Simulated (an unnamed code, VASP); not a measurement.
CuO: VASP beside the unnamed code

The input INCAR:

```
PREC     = Accurate       # precision mode
ENCUT    = 820            # plane-wave cutoff, eV
EDIFF    = 1E-6           # SCF threshold, eV
ISMEAR   = 0              # smearing method
SIGMA    = 0.1            # smearing width, eV
LREAL    = False          # projectors in reciprocal space
LASPH    = True           # aspherical terms in the spheres
NELM     = 120            # most SCF steps
ALGO     = Normal         # electronic algorithm
ISIF     = 2              # what is computed and relaxed
LWAVE    = False          # write WAVECAR
LCHARG   = False          # write CHGCAR
GGA      = PS             # functional
NBANDS   = 33             # bands
GGA_COMPAT= False
```

KPOINTS

```
regular mesh
0
Gamma
  6 6 4
```

File POSCAR:

```
CuO
1.0
    2.3446500000     -1.7134000000      0.0000000000
    2.3446500000      1.7134000000      0.0000000000
   -0.8605500000      0.0000000000      5.0594400000
Cu O
2 2
Direct
    0.0032000000      0.4968000000      0.0000000000
    0.4968000000      0.0032000000      0.5000000000
    0.5714000000      0.4056000000      0.2537000000
    0.4056000000      0.5714000000      0.7537000000
```

Input for the unnamed code:

```yaml
crystal:
  lattice:
    - [2.34465, -1.7134, 0.0]
    - [2.34465, 1.7134, 0.0]
    - [-0.86055, 0.0, 5.05944]
  atoms:
    - { symbol: Cu, position: [0.0032, 0.4968, 0.0] }
    - { symbol: Cu, position: [0.4968, 0.0032, 0.5] }
    - { symbol: O, position: [0.5714, 0.4056, 0.2537] }
    - { symbol: O, position: [0.4056, 0.5714, 0.7537] }
basis:
  ecutwfc: 420
kpoints:
  mp_grid: { grid: [6, 6, 4] }
hamiltonian:
  xc: pbesol
scf:
  occupations: { method: gaussian, width: 0.1 }
output:
  forces: true
  stress: true
  eigenvalues: true
```

Alike in both runs: task single point; functional PBEsol; k mesh 6 × 6 × 4; occupations gaussian, width 0.1 eV; no spin polarisation.

|  | VASP | unnamed code |
| --- | --- | --- |
| version | VASP 6.6.1 | unnamed code |
| potentials or method | VASP PAW PBE potentials, release 64 (Cu_sv_GW, O) | scalar-relativistic, plane waves, PAW |
| plane-wave cutoff (eV) | 820 | 420 |
| valence electrons in the cell | 50 | 50 |

The unnamed code gave:

* gap on the k mesh at the Fermi level (eV): none
* pressure (GPa): -2.7
* traceless stress, the component that is largest in VASP (GPa): 2.27
* rms of the force components (eV/Å): 0.421

Problem. What did VASP give for the same quantities?

Solution. gap on the k mesh at the Fermi level (eV): none; pressure (GPa): -3.4; traceless stress, the component that is largest in VASP (GPa): 2.22; rms of the force components (eV/Å): 0.425.

VASP's potentials were made for PBE, not for PBEsol. Atom by atom the forces differ by 0.006 eV/Å (rms over components). A gap of «none» marks a metal or a gap that the smearing closes. With one functional, cell and mesh, what is left measures potentials, basis and numerics.

The k mesh is coarse, so the values compare programs but aren't converged.

How long it took:

- unnamed code: 5.5 s of wall time on 1 thread of an Intel Xeon at 2.7 GHz, started by `dft run input.yaml --threads 1 --pin off --max-ram 2560MiB --backend cpu --events-out ev --progress --plain --runs-dir out`.

Each run was timed once on a host shared with other jobs, which can slow it. A time includes anything else that the run computed. The unnamed code was a development build.
